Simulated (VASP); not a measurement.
# TiO2 (I4_1/amd) in VASP: further runs

TiO2 is run at these levels: PBEsol+D4, PBEsol+U, r2SCAN; tasks: relaxation of cell and atoms, single point.

Program: VASP 6.6.1. These are calculated values, not measurements. Logs are shortened: lines on timing, memory, paths and dates and some standing lists are left out, and cuts for length are marked.

## Step 1: The cell of the first run

It takes space group I4_1/amd (No. 141, tetragonal). The conventional cell has a = 3.784 Å, b = 3.784 Å, c = 9.515 Å, α = 90.00°, β = 90.00°, γ = 90.00°. Ti (site symmetry -4m2) has 6 O at 1.93 to 1.98 Å within 2.6 Å. O (site symmetry 2mm) has 3 Ti at 1.93 to 1.98 Å and 2 O at 2.47 Å within 2.6 Å.

## Step 2: Relaxation of cell and atoms, PBEsol+D4

INCAR reads:

```
SYSTEM = TiO2
PREC = Accurate
ENCUT = 600
EDIFF = 1E-7
ISMEAR = -1
SIGMA = 0.05
LREAL = .FALSE.
LASPH = .TRUE.
NELM = 60
ALGO = Normal
ISIF = 3
LWAVE = .FALSE.
LCHARG = .FALSE.
GGA = PS
IVDW = 13
IBRION = 2
NSW = 60
EDIFFG = -0.01
```

KPOINTS reads:

```
regular mesh
0
G
  10 10 10
  0 0 0
```

POSCAR reads:

```
TiO2
1.0
   -1.8921000000      1.8921000000      4.7573000000
    1.8921000000     -1.8921000000      4.7573000000
    1.8921000000      1.8921000000     -4.7573000000
Ti O
2 4
Direct
    0.7500000000      0.2500000000      0.5000000000
    0.0000000000      0.0000000000      0.0000000000
    0.7919000000      0.7919000000      0.0000000000
    0.5419000000      0.0419000000      0.5000000000
    0.9581000000      0.4581000000      0.5000000000
    0.2081000000      0.2081000000      0.0000000000
```

Potentials or basis: VASP PAW PBE potentials, release 64 (Ti_sv, O).

Run with:

```console
> cat potpaw_PBE.64/Ti_sv/POTCAR potpaw_PBE.64/O/POTCAR > POTCAR
> mpirun -np 1 vasp_std > vasp.out
```

OUTCAR:

```text
SYSTEM = TiO2
   PREC = Accurate
   ENCUT = 600
   EDIFF = 1E-7
   ISMEAR = -1
   LREAL = .FALSE.
   LASPH = .TRUE.
   NELM = 60
   ISIF = 3
   GGA = PS
   IVDW = 13
   IBRION = 2
   NSW = 60
   EDIFFG = -0.01

 ion  position               nearest neighbor table
   1  0.750  0.250  0.500-   3 1.93   6 1.93   3 1.93   6 1.93   5 1.98   4 1.98
   2  0.000  0.000  0.000-   4 1.93   5 1.93   4 1.93   5 1.93   3 1.98   6 1.98
   3  0.792  0.792  0.000-   1 1.93   1 1.93   2 1.98
   4  0.542  0.042  0.500-   2 1.93   2 1.93   1 1.98
   5  0.958  0.458  0.500-   2 1.93   2 1.93   1 1.98
   6  0.208  0.208  0.000-   1 1.93   1 1.93   2 1.98

  LATTYP: Found a body centered tetragonal cell.
 ALAT       =     3.7842000000
 C/A-ratio  =     2.5142962846

  Lattice vectors:

 A1 = (  -1.8921000000,   1.8921000000,   4.7573000000)
 A2 = (   1.8921000000,  -1.8921000000,   4.7573000000)
 A3 = (   1.8921000000,   1.8921000000,  -4.7573000000)

Analysis of symmetry for initial positions (statically):
=====================================================================
 Subroutine PRICEL returns:
 Original cell was already a primitive cell.

 Routine SETGRP: Setting up the symmetry group for a
 body centered tetragonal supercell.

 Subroutine GETGRP returns: Found 16 space group operations
 (whereof  8 operations were pure point group operations)
 out of a pool of 16 trial point group operations.

The static configuration has the point symmetry D_2d.
 The point group associated with its full space group is D_4h.

Analysis of symmetry for dynamics (positions and initial velocities):
=====================================================================
 Subroutine PRICEL returns:
 Original cell was already a primitive cell.

 Routine SETGRP: Setting up the symmetry group for a
 body centered tetragonal supercell.

 Subroutine GETGRP returns: Found 16 space group operations
 (whereof  8 operations were pure point group operations)
 out of a pool of 16 trial point group operations.

The dynamic configuration has the point symmetry D_2d.
 The point group associated with its full space group is D_4h.

 Subroutine INISYM returns: Found 16 space group operations
 (whereof  8 operations are pure point group operations),
 and found     1 'primitive' translations

----------------------------------------------------------------------------------------

                                     Primitive cell

  volume of cell :      68.1253

  direct lattice vectors                    reciprocal lattice vectors
    -1.892100000  1.892100000  4.757300000     0.000000000  0.264256646  0.105101633
     1.892100000 -1.892100000  4.757300000     0.264256646  0.000000000  0.105101633
     1.892100000  1.892100000 -4.757300000     0.264256646  0.264256646  0.000000000

  length of vectors
     5.458203744  5.458203744  5.458203744     0.284390450  0.284390450  0.373715333

  position of ions in fractional coordinates (direct lattice)
     0.750000000  0.250000000  0.500000000
     0.000000000  0.000000000  0.000000000
     0.791900000  0.791900000  0.000000000
     0.541900000  0.041900000  0.500000000
     0.958100000  0.458100000  0.500000000
     0.208100000  0.208100000  0.000000000

  ion indices of the primitive-cell ions
   primitive index   ion index
                 1           1
                 2           2
                 3           3
                 4           4
                 5           5
                 6           6

----------------------------------------------------------------------------------------

 KPOINTS: regular mesh

Automatic generation of k-mesh.
 Grid dimensions read from file:
 generate k-points for:   10   10   10

 Generating k-lattice:

  Cartesian coordinates                     Fractional coordinates (reciprocal lattice)
     0.000000000  0.026425665  0.010510163     0.100000000  0.000000000  0.000000000
     0.026425665  0.000000000  0.010510163     0.000000000  0.100000000  0.000000000
     0.026425665  0.026425665  0.000000000     0.000000000  0.000000000  0.100000000

  Length of vectors
     0.028439045  0.028439045  0.037371533

  Shift w.r.t. Gamma in fractional coordinates (k-lattice)
     0.000000000  0.000000000  0.000000000

 Subroutine IBZKPT returns following result:
 ===========================================

 Found    102 irreducible k-points:

 Following reciprocal coordinates:
            Coordinates               Weight
  0.000000  0.000000  0.000000      1.000000
  0.100000 -0.000000  0.000000      8.000000
  0.200000 -0.000000  0.000000      8.000000
  0.300000 -0.000000  0.000000      8.000000
  0.400000  0.000000  0.000000      8.000000
  0.500000  0.000000  0.000000      4.000000
[... 16 lines left out ...]
  0.300000  0.300000  0.000000      8.000000
  0.400000  0.300000  0.000000     16.000000
 [... further k-points ...]
   k-points           NKPTS =    102   k-points in BZ     NKDIM =    102   number of bands    NBANDS=     28
   number of dos      NEDOS =    301   number of ions     NIONS =      6
   total plane-waves  NPLWV = 110592
   dimension x,y,z NGX =    48 NGY =   48 NGZ =   48
   dimension x,y,z NGXF=    96 NGYF=   96 NGZF=   96
   ions per type =               2   4
   NGX,Y,Z   is equivalent  to a cutoff of  14.62, 14.62, 14.62 a.u.
   NGXF,Y,Z  is equivalent  to a cutoff of  29.24, 29.24, 29.24 a.u.
 SYSTEM =  TiO2
   PREC   = accura    normal or accurate (medium, high low for compatibility)
   ISTART =      0    job   : 0-new  1-cont  2-samecut
   ICHARG =      2    charge: 1-file 2-atom 10-const
   ISPIN  =      1    spin polarized calculation?
   LNONCOLLINEAR =      F non collinear calculations
   LSORBIT =      F    spin-orbit coupling
   LASPH  =      T    aspherical Exc in radial PAW
   ENCUT  =  600.0 eV  44.10 Ry    6.64 a.u.  10.90 10.90 10.90*2*pi/ulx,y,z
   NELM   =     60;   NELMIN=  2; NELMDL= -5     # of ELM steps
   EDIFF  = 0.1E-06   stopping-criterion for ELM
   LREAL  =      F    real-space projection
   EDIFFG = -.1E-01   stopping-criterion for IOM
   NSW    =     60    number of steps for IOM
   IBRION =      2    ionic relax: 0-MD 1-quasi-New 2-CG
   NFREE  =      1    steps in history (QN), initial steepest desc. (CG)
   ISIF   =      3    stress and relaxation
   ISYM   =      2    0-nonsym 1-usesym 2-fastsym
   POTIM  = 0.5000    time-step for ionic-motion
   TEBEG  =    0.0;   TEEND  =   0.0 temperature during run
   PSTRESS=    0.0 pullay stress
   NELECT =      48.0000    total number of electrons
   NUPDOWN=      -1.0000    fix difference up-down
   EMIN   =  10.00;   EMAX   =-10.00  energy-range for DOS
   EFERMI =   0.00;   METHOD = LEGACY
   ISMEAR =    -1;   SIGMA  =   0.05  broadening in eV -4-tet -1-fermi 0-gaus
   EFERMI_NEDOS =   21; number of points for ismear=-14 and -15
   IALGO  =     38    algorithm
   IMIX   =      4    mixing-type and parameters
     AMIX     =   0.40;   BMIX     =  1.00
     AMIX_MAG =   1.60;   BMIX_MAG =  1.00
  volume/ion in A,a.u.               =      11.35        76.62
  Fermi-wavevector in a.u.,A,eV,Ry     =   1.456752  2.752862 28.873289  2.122127
  Thomas-Fermi vector in A             =   2.573634
   LORBIT       =      0    0 simple, 1 ext, 2 COOP (PROOUT), +10 PAW based schemes
   GGA     = PS    functional components
   LHFCALC =     F    Hartree Fock is set to
   AEXX    =    0.0000 exact exchange contribution
   IVDW    =    13    specifies the selected vdW correction
   LEPSILON=     F    determine dielectric tensor
   LRPA    =     F    only Hartree local field effects (RPA)
 conjugate gradient relaxation of ions
 non-spin polarized calculation
  energy-cutoff  :      600.00
  volume of cell :       68.13
 maximum number of plane-waves:      2300
 NGX is ok and might be reduce to    48

--------------------------------------- Ionic step        1  -------------------------------------------

 number of electron      47.9999997 magnetization

 Free energy of the ion-electron system (eV)
  ---------------------------------------------------
  ext. energy  EPLUGINS =         0.00000000
  ---------------------------------------------------
  free energy    TOTEN  =       -56.22542212 eV

  energy without entropy =      -56.22542212  energy(sigma->0) =      -56.22542212

------------------------ aborting loop because EDIFF is reached ----------------------------------------

  DFT-D4 for vdW energy calculation

  Edisp (eV):   -0.64365

  FORCE on cell =-STRESS in cart. coord.  units (eV):
  Direction    XX          YY          ZZ          XY          YZ          ZX
  --------------------------------------------------------------------------------------
  -------------------------------------------------------------------------------------
  Total      -1.20748    -1.20748    -0.75094     0.00000     0.00000     0.00000
  in kB     -28.39751   -28.39751   -17.66078     0.00000     0.00000     0.00000
  external pressure =      -24.82 kB  Pullay stress =        0.00 kB
[... 157 lines left out ...]
  energy  without entropy=      -56.8758644775  energy(sigma->0) =      -56.87586448

--------------------------------------- Ionic step        5  -------------------------------------------

 number of electron      47.9999996 magnetization

 Free energy of the ion-electron system (eV)
  ---------------------------------------------------
  ext. energy  EPLUGINS =         0.00000000
  ---------------------------------------------------
  free energy    TOTEN  =       -56.22263166 eV

  energy without entropy =      -56.22263166  energy(sigma->0) =      -56.22263166

 E-fermi :   4.4806     XC(G=0): -11.0808

 val. band max:        3.3873304890   @ k =  -0.4000   0.4000   0.0000
 cond. band min:       5.4768700569   @ k =   0.0000   0.0000   0.0000
 fundamental gap:      2.0895395679
 Fermi energy:         4.4805819959

 k-point     1 :       0.0000    0.0000    0.0000
  band No.  band energies     occupation
      1     -52.6958      2.00000
      2     -52.6304      2.00000
      3     -29.2991      2.00000
      4     -29.0448      2.00000
      5     -29.0448      2.00000
      6     -28.9685      2.00000
[... 733 lines left out ...]
     27       6.9913      0.00000
     28       7.1301      0.00000

 [... further k-points ...]

------------------------ aborting loop because EDIFF is reached ----------------------------------------

  DFT-D4 for vdW energy calculation

  Edisp (eV):   -0.65327

  FORCE on cell =-STRESS in cart. coord.  units (eV):
  Direction    XX          YY          ZZ          XY          YZ          ZX
  --------------------------------------------------------------------------------------
  -------------------------------------------------------------------------------------
  Total      -0.00799    -0.00799     0.01188     0.00000     0.00000     0.00000
  in kB      -0.19018    -0.19018     0.28270     0.00000     0.00000     0.00000
  external pressure =       -0.03 kB  Pullay stress =        0.00 kB
[... 21 lines left out ...]
  FREE ENERGIE OF THE ION-ELECTRON SYSTEM (eV)
  ---------------------------------------------------
  free  energy   TOTEN  =       -56.8759000495 eV

  energy  without entropy=      -56.8759000494  energy(sigma->0) =      -56.87590005

 reached required accuracy - stopping structural energy minimisation
```

It took 20 min on 1 thread of AMD EPYC 9R45 (Zen 5), shared host; peak memory 0.44 GiB.

Results:

```
Free energy                           : -56.8759 eV
Relaxed volume                        : 11.22 Å³/atom
Relaxed cell                          : a = 5.445 Å, b = 5.445 Å, c = 5.445 Å, α = 139.55°, β = 139.55°, γ = 58.53°
Space group after relaxing (to 0.1 Å) : I4_1/amd (No. 141)
Energy gained by relaxing             : 1.1 meV/atom
Ionic steps                           : 5
Pressure after relaxing               : 0.0 GPa
Largest force after relaxing          : 0.004 eV/Å
Band gap on the k mesh                : 2.09 eV (least direct gap 2.43 eV)
Dispersion energy per atom            : -0.109 eV
```

Forces on the atoms (eV/Å):
```
Ti   0.000  0.000  0.000
Ti   0.000  0.000  0.000
O    0.000  0.000  0.004
O    0.000  0.000  0.004
O    0.000  0.000 -0.004
O    0.000  0.000 -0.004
```

Step by step:
```csv
step,energy change (eV),largest force (eV/Å),pressure (GPa),volume (Å³)
1,0.0000,0.0065,-2.48,68.13
2,0.0027,0.1016,3.24,66.41
3,-0.0065,0.0432,0.07,67.33
4,-0.0068,0.0194,-0.02,67.32
5,-0.0068,0.0044,0.00,67.32
```

Final structure:
```
CELL_PARAMETERS angstrom
-1.88235 1.88235 4.75017
1.88235 -1.88235 4.75017
1.88235 1.88235 -4.75017
ATOMIC_POSITIONS crystal
Ti 0.75000 0.25000 0.50000
Ti 0.00000 0.00000 0.00000
O 0.79177 0.79177 0.00000
O 0.54177 0.04177 0.50000
O 0.95823 0.45823 0.50000
O 0.20823 0.20823 0.00000
```

Levels at points of the mesh, in eV from the valence-band top:
```
           k point  band 21  band 22  band 23  band 24  band 25  band 26  band 27  band 28
(0.00, 0.00, 0.00)    -0.77    -0.77    -0.48    -0.48     2.09     2.86     4.04     4.04
(0.50, 0.00, 0.00)    -2.00    -0.99    -0.84    -0.65     3.27     3.59     3.60     3.71
(0.50, 0.50, 0.00)    -2.13    -2.13    -0.03    -0.03     3.38     3.38     3.87     3.87
(0.50, 0.50, 0.50)    -1.28    -1.28    -0.11    -0.11     2.46     2.46     3.82     3.82
```

Caveat: the PAW data sets were made with another functional, which shifts forces and pressure a little. As with any semilocal functional, this PBEsol gap is likely too small.

## Step 3: Relaxation of cell and atoms, PBEsol+U

INCAR reads:

```
SYSTEM = TiO2
  PREC = Accurate
  ENCUT = 600
  EDIFF = 1E-6
  ISMEAR = -1
  SIGMA = 0.05
  LREAL = .False.
  LASPH = .True.
  NELM = 150
  ALGO = Normal
  ISIF = 3
  LWAVE = .False.
  LCHARG = .False.
  LMAXMIX = 4
  LDAU = .True.
  LDAUTYPE = 2
  LDAUL = 2 -1
  LDAUU = 1 0
  LDAUJ = 0 0
  LDAUPRINT = 1
  GGA = PS
  IBRION = 2
  NSW = 60
  EDIFFG = -0.01
```

KPOINTS reads:

```
Automatic mesh
0
Gamma
  10 10 10
  0 0 0
```

POSCAR is that of step 2.

Potentials or basis: VASP PAW PBE potentials, release 64 (Ti_sv, O).

Run with:

```console
> cat potpaw_PBE.64/Ti_sv/POTCAR potpaw_PBE.64/O/POTCAR > POTCAR
> mpirun -np 1 vasp_std > vasp.out
```

Run time: 39 min. Hardware: 1 thread of Intel Xeon Platinum 8259CL at 2.50GHz (Skylake/Cascade Lake), shared host; peak memory 0.47 GiB.

The run converged. Its results:

| Property | Result |
| --- | --- |
| Free energy | -54.8105 eV |
| Relaxed volume | 11.43 Å³/atom |
| Relaxed cell | a = 5.481 Å, b = 5.481 Å, c = 5.481 Å, α = 139.58°, β = 139.58°, γ = 58.49° |
| Space group after relaxing (to 0.1 Å) | I4_1/amd (No. 141) |
| Energy gained by relaxing | 0.3 meV/atom |
| Ionic steps | 8 |
| Pressure after relaxing | 0.0 GPa |
| Band gap on the k mesh | 2.20 eV (least direct gap 2.53 eV) |

Forces on the atoms (eV/Å):
```
Ti   0.000  0.000  0.000
Ti   0.000  0.000  0.000
O    0.000  0.000 -0.002
O    0.000  0.000 -0.002
O    0.000  0.000  0.002
O    0.000  0.000  0.002
```

The path:
| step | energy change (eV) | largest force (eV/Å) | pressure (GPa) | volume (Å³) |
| --- | --- | --- | --- | --- |
| 1 | 0.0000 | 0.0373 | 1.30 | 68.13 |
| 2 | 0.0015 | 0.0911 | -1.72 | 69.04 |
| 3 | -0.0016 | 0.0171 | 0.01 | 68.50 |
| 4 | -0.0017 | 0.0127 | 0.00 | 68.52 |
| 5 | -0.0018 | 0.0006 | -0.01 | 68.56 |
| 6 | -0.0017 | 0.0269 | -0.03 | 68.64 |
| 7 | -0.0018 | 0.0106 | -0.04 | 68.59 |
| 8 | -0.0019 | 0.0024 | 0.01 | 68.58 |

Final structure:
```
Ti O
1.0
    -1.89338    1.89338    4.78258
     1.89338   -1.89338    4.78258
     1.89338    1.89338   -4.78258
Ti O
2 4
Direct
  0.75000 0.25000 0.50000
  0.00000 0.00000 0.00000
  0.79233 0.79233 0.00000
  0.54233 0.04233 0.50000
  0.95767 0.45767 0.50000
  0.20767 0.20767 0.00000
```

Levels at points of the mesh, in eV from the valence-band top:
```
           k point  band 20  band 21  band 22  band 23  band 24  band 25  band 26  band 27  band 28
(0.00, 0.00, 0.00)    -0.78    -0.77    -0.77    -0.46    -0.46     2.20     2.95     4.08     4.08
(0.50, 0.00, 0.00)    -1.98    -1.95    -0.95    -0.86    -0.65     3.33     3.63     3.64     3.75
(0.50, 0.50, 0.00)    -2.64    -2.07    -2.07    -0.04    -0.04     3.42     3.42     3.90     3.90
(0.50, 0.50, 0.50)    -1.38    -1.27    -1.27    -0.11    -0.11     2.56     2.56     3.88     3.88
```

Eigenvalues of the final occupation matrices:
```
    site  spin  trace               eigenvalues
site 1 d     1   0.88  0.12 0.12 0.12 0.26 0.26
site 1 d     2   0.88  0.12 0.12 0.12 0.26 0.26
site 2 d     1   0.88  0.12 0.12 0.12 0.26 0.26
site 2 d     2   0.88  0.12 0.12 0.12 0.26 0.26
```

Caveat: the PAW data sets were made with another functional, which shifts forces and pressure a little.

## Step 4: Relaxation of cell and atoms, PBEsol+U

INCAR reads:

```
  PREC = Accurate
  ENCUT = 600
  EDIFF = 1E-6
  ISMEAR = -1
  SIGMA = 0.05
  LREAL = F
  LASPH = T
  NELM = 150
  ALGO = Normal
  ISIF = 3
  LWAVE = F
  LCHARG = F
  LMAXMIX = 4
  LDAU = T
  LDAUTYPE = 2
  LDAUL = 2 -1
  LDAUU = 2 0
  LDAUJ = 0 0
  LDAUPRINT = 1
  GGA = PS
  IBRION = 2
  NSW = 60
  EDIFFG = -0.01
```

KPOINTS reads:

```
Automatic mesh
0
Gamma
  10 10 10
```

POSCAR is that of step 3.

Run with:

```console
> cat potpaw_PBE.64/Ti_sv/POTCAR potpaw_PBE.64/O/POTCAR > POTCAR
> mpirun -np 1 vasp_std > vasp.out
```

Run time: 41 min. Hardware: 1 thread of Intel Xeon Platinum 8259CL at 2.50GHz (Skylake/Cascade Lake), shared host; peak memory 0.48 GiB.

The run converged. Its results:

```yaml
Free_energy: -53.4275 eV
Relaxed_volume: 11.51 Å³/atom
Relaxed_cell: a = 5.482 Å, b = 5.482 Å, c = 5.482 Å, α = 139.41°, β = 139.41°, γ = 58.75°
Space_group_after_relaxing_to_0.1_Å: I4_1/amd (No. 141)
Energy_gained_by_relaxing: 1.6 meV/atom
Ionic_steps: 9
Pressure_after_relaxing: 0.1 GPa
Largest_force_after_relaxing: 0.008 eV/Å
Band_gap_on_the_k_mesh: 2.30 eV (least direct gap 2.65 eV)
```

Forces on the atoms (eV/Å):
```
Ti   0.000  0.000  0.000
Ti   0.000  0.000  0.000
O    0.000  0.000  0.008
O    0.000  0.000  0.008
O    0.000  0.000 -0.008
O    0.000  0.000 -0.008
```

Stress tensor (GPa, compression positive):
```
0.01 0.00 0.00
0.00 0.01 0.00
0.00 0.00 0.14
```

The path:
```tsv
step	energy change (eV)	largest force (eV/Å)	pressure (GPa)	volume (Å³)
1	0.0000	0.0648	3.18	68.13
2	0.0076	0.1742	-3.93	70.37
3	-0.0094	0.0402	0.02	69.07
4	-0.0094	0.0381	0.06	69.05
5	-0.0095	0.0046	0.07	69.09
6	-0.0095	0.0046	0.07	69.09
7	-0.0095	0.0060	0.05	69.09
8	-0.0095	0.0192	0.07	69.07
9	-0.0095	0.0078	0.05	69.09
```

Final structure:
```xyz
6
Lattice="-1.9014 1.9014 4.7771 1.9014 -1.9014 4.7771 1.9014 1.9014 -4.7771" Properties=species:S:1:pos:R:3 pbc="T T T"
Ti    0.0000    1.9014    2.3886
Ti    0.0000    0.0000    0.0000
O     0.0000    0.0000    7.5662
O     0.0000    1.9014    0.4005
O     0.0000    1.9014    4.3766
O     0.0000    0.0000    1.9881
```

Levels at points of the mesh, in eV from the valence-band top:
```csv
k point,band 20,band 21,band 22,band 23,band 24,band 25,band 26,band 27,band 28
"(0.00, 0.00, 0.00)",-0.78,-0.76,-0.76,-0.46,-0.46,2.30,3.06,4.11,4.11
"(0.50, 0.00, 0.00)",-1.98,-1.91,-0.94,-0.89,-0.66,3.41,3.69,3.70,3.84
"(0.50, 0.50, 0.00)",-2.62,-2.06,-2.06,-0.03,-0.03,3.53,3.53,3.98,3.98
"(0.50, 0.50, 0.50)",-1.39,-1.28,-1.28,-0.13,-0.13,2.67,2.67,3.96,3.96
```

Eigenvalues of the final occupation matrices:
```csv
site,spin,trace,eigenvalues
site 1 d,1,0.85,0.11 0.11 0.12 0.26 0.26
site 1 d,2,0.85,0.11 0.11 0.12 0.26 0.26
site 2 d,1,0.85,0.11 0.11 0.12 0.26 0.26
site 2 d,2,0.85,0.11 0.11 0.12 0.26 0.26
```

Caveat: the PAW data sets were made with another functional, which shifts forces and pressure a little. A k mesh can miss the band edges.

(Continued in part 2 of 2.)
